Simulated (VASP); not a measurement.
## GaN: single point with PBE+D3(BJ)

GaN, a slab with vacuum:

```xyz
8
Lattice="6.4130 0.0000 0.0000 -3.2065 5.5538 0.0000 0.0000 0.0000 20.8868" Properties=species:S:1:pos:R:3 pbc="T T T"
Ga    0.7367    3.7605   13.4339
Ga    2.3299    1.1379   13.4339
Ga    3.8045    3.8290   13.4339
Ga    5.4969    1.0579   13.2728
N     2.2904    2.9091   14.0659
N     3.8930    0.0869   13.4165
N    -0.9551    2.9323   13.4165
N     0.7266    0.1544   13.4165
```

| Item | Value |
| --- | --- |
| Program | VASP 6.6.1 |
| Task | single point |
| Functional | PBE |
| Dispersion | D3(BJ) |
| Potentials or basis | VASP PAW PBE potentials, release 64 (Ga_d, N) |
| Cutoff | 520 eV |
| k mesh | 6 × 6 × 1 |
| Occupations | gaussian, width 0.04 eV |
| Spin | no spin polarisation |
| Dipole correction | yes |
| Further INCAR settings | ALGO = Normal; EDIFF = 1e-06; NBANDS = 46; NELMDL = -8 |

```
Largest force              : 1.493 eV/Å
Band gap on the k mesh     : 1.90 eV
Dispersion energy per atom : -0.088 eV
```

Forces in eV/Å, atoms in the order of the input:
```
Ga  -1.135  0.715  0.655
Ga  -0.052 -1.341  0.655
Ga   1.187  0.626  0.655
Ga   0.000  0.000  0.754
N    0.000  0.000 -1.371
N    0.295  0.423 -0.449
N    0.218 -0.467 -0.449
N   -0.514  0.044 -0.449
```

Levels at points of the mesh, in eV from the valence-band top:
```csv
k point,band 33,band 34,band 35,band 36,band 37,band 38,band 39,band 40
"(0.00, 0.00, 0.00)",-0.46,-0.46,0.00,0.00,1.90,4.19,4.37,4.37
"(0.50, 0.00, 0.00)",-1.42,-0.98,-0.60,-0.14,3.29,3.83,4.48,4.63
```

Wall time 20 min on 1 thread of Oxide Virtual Turin-like Processor, with other jobs on the host, peak memory 0.76 GiB.
